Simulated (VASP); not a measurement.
Write the native input for VASP 6.6.1 that does the following.

```
Task                   : single point
Functional             : PBEsol
Potentials or basis    : VASP PAW PBE potentials, release 64 (Cs_sv, Cl)
Cutoff                 : 500 eV
k mesh                 : 6 × 6 × 6
Occupations            : gaussian, width 0.02 eV
Spin                   : no spin polarisation
Dipole correction      : no
Further INCAR settings : ALGO = Normal; EDIFF = 1e-06; NBANDS = 15
```

The structure of CsCl lies in POSCAR:

```
CsCl
1.0
    0.0000000000      3.4705239852      3.4705239852
    3.4705239852      0.0000000000      3.4705239852
    3.4705239852      3.4705239852      0.0000000000
Cs Cl
1 1
Direct
    0.0000000000      0.0000000000      0.0000000000
    0.5000000000      0.5000000000      0.5000000000
```

This cell differs from its parent crystal: Rb replaced by Cs, lengths x 1.045, strained.

One way to write it, as run:

INCAR

```
SYSTEM = CsCl
PREC = Accurate
ENCUT = 500
EDIFF = 1E-6
ISMEAR = 0
SIGMA = 0.02
LREAL = .FALSE.
LASPH = .TRUE.
NELM = 120
ALGO = Normal
ISIF = 2
LWAVE = .FALSE.
LCHARG = .FALSE.
GGA = PS
NBANDS = 15
GGA_COMPAT = .FALSE.
```

KPOINTS

```
Automatic mesh
0
G
  6 6 6
  0 0 0
```

Potentials or basis: VASP PAW PBE potentials, release 64 (Cs_sv, Cl).

The run is started by

```console
$ cat potpaw_PBE.64/Cs_sv/POTCAR potpaw_PBE.64/Cl/POTCAR > POTCAR
$ mpirun -np 1 vasp_std > vasp.out
```

Results of the run:

```
Pressure               : -0.2 GPa
Band gap on the k mesh : 4.85 eV (least direct gap 4.88 eV)
```

Caveat: the cell differs from its parent crystal (Rb replaced by Cs, lengths x 1.045, strained); the PAW data sets were made with another functional, which shifts forces and pressure a little; spin-orbit coupling is left out, which moves the levels of the heavy elements.

Wall time 32 s on 1 thread of Intel Xeon 8259CL (shared host), peak memory 0.21 GiB.
